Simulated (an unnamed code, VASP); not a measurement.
MoSeS: VASP beside the unnamed code

```
CELL_PARAMETERS angstrom
3.20292 0.00000 0.00000
-1.60146 2.77381 0.00000
0.00000 0.00000 25.49497
ATOMIC_POSITIONS crystal
S 0.66667 0.33333 0.54757
Mo 0.33333 0.66667 0.61156
Se 0.66667 0.33333 0.67803
```

Alike in both runs: task single point; functional PBEsol; k mesh 12 × 12 × 1; occupations gaussian, width 0.04 eV; no spin polarisation.

|  | VASP | unnamed code |
| --- | --- | --- |
| version | VASP 6.6.1 | unnamed code |
| potentials or method | VASP PAW PBE potentials, release 64 (S, Mo_sv, Se), cutoff 400 eV | scalar-relativistic, plane waves, PAW |
| valence electrons in the cell | 26 | 36 |

|  | VASP | unnamed code | unnamed code less VASP |
| --- | --- | --- | --- |
| gap on the k mesh at the Fermi level (eV) | 1.59 | 1.58 | -0.003 |
| least direct gap on the mesh (eV) | 1.77 | 1.77 | -0.002 |
| rms of the force components (eV/Å) | 0.734 | 0.728 | -0.0069 |

VASP's potentials were made for PBE, not for PBEsol, and the unnamed code warns of the same on its side. Atom by atom the forces differ by 0.022 eV/Å (rms over components). The functional is the same, so the differences come from potentials, cutoffs and numerics. VASP's potentials hold 26 valence electrons a cell and the unnamed code's 36, so a difference there can come from the potentials and not from the codes. The unnamed code's warnings: xc potential rough in thin density.

Cost of the runs:

- unnamed code: 2 s of wall time on 4 threads of an AMD EPYC 9R45 (Zen 5), started by `dft run input.yaml --threads 4 --pin off --max-ram 10240MiB --backend cpu --events-out ev --progress --plain --runs-dir out`.

Each time is that of a single run on a host shared with other jobs, which can slow it. A time includes anything else that the run computed. The unnamed code was a development build.
